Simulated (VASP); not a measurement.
Set up this calculation in VASP 6.6.1, as the native input.

| Item | Value |
| --- | --- |
| Task | single point |
| Functional | r2SCAN |
| Potentials or basis | VASP PAW PBE potentials, release 64 (O, Ca_sv, Se) |
| Cutoff | 520 eV |
| k mesh | 6 × 6 × 6 |
| Occupations | gaussian, width 0.01 eV |
| Spin | no spin polarisation |
| Dipole correction | no |
| Further INCAR settings | ALGO = Normal; EDIFF = 1e-06; NBANDS = 24 |

The system is Ca2SeO.

```
O Ca Se
1.0
     3.83860    0.00000    0.00000
     0.00000    3.83860    0.00000
     0.00000    0.00000    5.49445
O Ca Se
1 2 1
Direct
  0.00000 0.00000 0.00000
  0.00000 0.00000 0.50000
  0.50000 0.50000 0.00000
  0.50000 0.50000 0.50000
```

This cell differs from its parent crystal: biaxial xy strain -1.1%.

One way to write it, as run:

POSCAR

```
Ca2SeO
1.0
    3.8385972171      0.0000000000      0.0000000000
    0.0000000000      3.8385972171      0.0000000000
    0.0000000000      0.0000000000      5.4944501835
O Ca Se
1 2 1
Direct
    0.0000000000      0.0000000000      0.0000000000
    0.0000000000      0.0000000000      0.5000000000
    0.5000000000      0.5000000000      0.0000000000
    0.5000000000      0.5000000000      0.5000000000
```

INCAR.step1

```
  PREC = Accurate
  ENCUT = 520
  ISMEAR = 0
  SIGMA = 0.01
  LREAL = False
  LASPH = True
  NELM = 80
  NBANDS = 24
  GGA = PE
  ALGO = Normal
  EDIFF = 1E-4
  LWAVE = True
  LCHARG = False
```

INCAR.step2

```
  PREC = Accurate
  ENCUT = 520
  EDIFF = 1E-6
  ISMEAR = 0
  SIGMA = 0.01
  LREAL = False
  LASPH = True
  NELM = 80
  ALGO = Normal
  ISIF = 2
  LWAVE = False
  LCHARG = False
  METAGGA = R2SCAN
  LMIXTAU = True
  NBANDS = 24
  ISTART = 1
```

KPOINTS

```
regular mesh
0
Gamma
  6 6 6
```

Potentials or basis: VASP PAW PBE potentials, release 64 (O, Ca_sv, Se).

Run with:

```console
$ cat potpaw_PBE.64/O/POTCAR potpaw_PBE.64/Ca_sv/POTCAR potpaw_PBE.64/Se/POTCAR > POTCAR
$ cp INCAR.step1 INCAR
$ mpirun -np 1 vasp_std > vasp.out
$ cp INCAR.step2 INCAR
$ mpirun -np 1 vasp_std > vasp.out
```

It gave:

* Pressure: 2.0 GPa
* Band gap on the k mesh: 2.48 eV

Caveat: the cell differs from its parent crystal (biaxial xy strain -1.1%); the PAW data sets were made with another functional, which shifts forces and pressure a little.

It took 5.8 min on 1 thread of Intel(R) Xeon(R) Platinum 8259CL CPU @ 2.50GHz (Skylake/Cascade Lake), with other jobs on the host, peak memory 0.24 GiB.
